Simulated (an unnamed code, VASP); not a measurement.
# NaF in VASP and in the unnamed code

```xyz
4
Lattice="3.9439 0.0000 0.0000 -1.9720 3.4155 0.0000 0.0000 0.0000 4.6406" Properties=species:S:1:pos:R:3 pbc="T T T"
Na    0.0000    2.2770   -0.2900
Na    1.9720    1.1385    2.0303
F     0.0000    2.2770    2.0303
F     1.9720    1.1385    4.3506
```

Alike in both runs: task single point; functional r2SCAN; k mesh 6 × 6 × 6; no spin polarisation.

|  | VASP | unnamed code |
| --- | --- | --- |
| version | VASP 6.6.1 | unnamed code |
| potentials or method | VASP PAW PBE potentials, release 64 (Na_pv, F) | plane waves, PAW |
| plane-wave cutoff (eV) | 520 | 500 |
| occupations | gaussian, width 0.01 eV | fixed |
| valence electrons in the cell | 28 | 32 |

|  | VASP | unnamed code | unnamed code less VASP |
| --- | --- | --- | --- |
| gap on the k mesh at the Fermi level (eV) | 6.17 | 6.15 | -0.014 |
| pressure (GPa) | -2.6 | -2.2 | +0.45 |
| traceless stress, the component that is largest in VASP (GPa) | -0.26 | -0.24 | +0.012 |

VASP's potentials were made for PBE, not for r2SCAN. VASP's potentials hold 28 valence electrons a cell and the unnamed code's 32, so a difference there can come from the potentials and not from the codes.

Cost of the runs:

|  | VASP | unnamed code |
| --- | --- | --- |
| wall time | not given | 2.2 s |
| run on | 1 core | 2 threads |
| processor | Intel Xeon 6975P-C (Granite Rapids) | Arm Neoverse V2 |
| launch command | `mpirun -np 1 vasp_std > vasp.out` | `dft run input.yaml --threads 2 --pin off --max-ram 2764MiB --backend cpu --events-out ev --progress --plain --runs-dir out` |

Each time is that of a single run on a shared host, so it is rough. A time includes anything else that the run computed. The unnamed code was a development build.
